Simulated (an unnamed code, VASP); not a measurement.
## One calculation of Mn, two programs

The input INCAR:

```
SYSTEM = Mn
  ALGO = Normal
  EDIFF = 1E-6
  ENCUT = 520
  GGA = CA
  ISIF = 2
  ISMEAR = -1
  LASPH = .True.
  LCHARG = .False.
  LREAL = .False.
  LWAVE = .False.
  NBANDS = 12
  NELM = 80
  PREC = Accurate
  SIGMA = 0.1
```

Contents of KPOINTS:

```
k-points
0
Gamma
  16 16 16
  0 0 0
```

File POSCAR:

```
Mn
1.0
    2.2591270709      0.0000000000      0.0000000000
    0.0000000000      2.2591270709      0.0000000000
    0.0000000000      0.0000000000      2.2591270709
Mn
1
Direct
    0.0000000000      0.0000000000      0.0000000000
```

Input for the unnamed code:

```yaml
crystal:
  lattice:
    - [2.2591270709, 0.0, 0.0]
    - [0.0, 2.2591270709, 0.0]
    - [0.0, 0.0, 2.2591270709]
  atoms:
    - { symbol: Mn, position: [0.0, 0.0, 0.0] }
hamiltonian:
  xc: lda
  pseudopotentials:
    kind: paw
    paw:
      Mn: "pseudopotentials/Mn.paw"
basis:
  ecutwfc: 420
  fft_grid_basis: typed
kpoints:
  mp_grid: { grid: [16, 16, 16], shift: [0, 0, 0] }
magnetization:
  spin_polarized: false
scf:
  occupations: { method: fermi_dirac, width: 0.1 }
  lower_state_search: "off"
output:
  stress: true
  write_density: true
  write_potential: true
  elf: true
  volumetric_format: npy
```

Alike in both runs: task single point; functional LDA; k mesh 16 × 16 × 16; occupations fermi-dirac, width 0.1 eV; no spin polarisation.

```csv
,VASP,unnamed code
version,VASP 6.6.1,unnamed code
potentials or method,"VASP PAW LDA potentials, release 64 (Mn_pv), cutoff 520 eV","plane waves (420 eV) with PAW, scalar-relativistic"
valence electrons in the cell,13,15
```

|  | VASP | unnamed code | unnamed code less VASP |
| --- | --- | --- | --- |
| pressure (GPa) | -8.5 | -9.1 | -0.65 |

LDA's correlation is that of Perdew and Zunger in VASP and of Perdew and Wang (1992) in the unnamed code. VASP's potentials hold 13 valence electrons a cell and the unnamed code's 15, so a difference there can come from the potentials and not from the codes.

Run times:

|  | unnamed code | VASP |
| --- | --- | --- |
| wall time | 0.96 s | not given |
| run on | 2 threads | 1 core |
| processor | Arm Neoverse V2 | AMD EPYC 9R45 (Zen 5) |
| launch command | `dft run input.yaml --threads 2 --pin off --max-ram 5120MiB --backend cpu --events-out ev --progress --plain --runs-dir out` | `mpirun -np 1 vasp_std > vasp.out` |

Each time is that of a single run on a shared host, so it is rough. A time includes anything else that the run computed. The unnamed code was a development build.
